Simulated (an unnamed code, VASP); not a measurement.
# TiS2 in VASP and in the unnamed code

```
CELL_PARAMETERS angstrom
3.41200 0.00000 0.00000
-1.70600 2.95488 0.00000
0.00000 0.00000 5.69500
ATOMIC_POSITIONS crystal
Ti 0.00000 0.00000 0.00000
S 0.66667 0.33333 0.75000
S 0.33333 0.66667 0.25000
```

Alike in both runs: task single point; functional LDA; k mesh 9 × 9 × 5; occupations fermi-dirac, width 0.05 eV; no spin polarisation.

|  | VASP | unnamed code |
| --- | --- | --- |
| version | VASP 6.6.1 | unnamed code |
| potentials or method | VASP PAW LDA potentials, release 64 (Ti_sv, S), cutoff 500 eV | all-electron LAPW, scalar-relativistic |

VASP gave:

```
gap on the k mesh at the Fermi level (eV)                     : none
pressure (GPa)                                                : -6.2
traceless stress, the component that is largest in VASP (GPa) : 1.05
rms of the force components (eV/Å)                            : 0.195
```

Question: Which values does the unnamed code return?

Answer: gap on the k mesh at the Fermi level (eV): none; pressure (GPa): -6.3; traceless stress, the component that is largest in VASP (GPa): 1.00; rms of the force components (eV/Å): 0.202.

LDA's correlation is that of Perdew and Zunger in VASP and of Perdew and Wang (1992) in the unnamed code. Atom by atom the forces differ by 0.007 eV/Å (rms over components). A gap of «none» marks a metal or a gap that the smearing closes. The unnamed code ran all-electron here, and VASP with PAW potentials.

Cost of the runs:

- unnamed code: 7.1 s of wall time on 2 threads of an AMD EPYC 7R43 (Zen 3), started by `dft run input.yaml --threads 2 --pin off --max-ram 8192MiB --backend cpu --events-out ev --progress --plain --runs-dir out`.

Each time is that of a single run on a shared host, so it is rough. A run may also have computed things that aren't shown. The unnamed code was a development build.
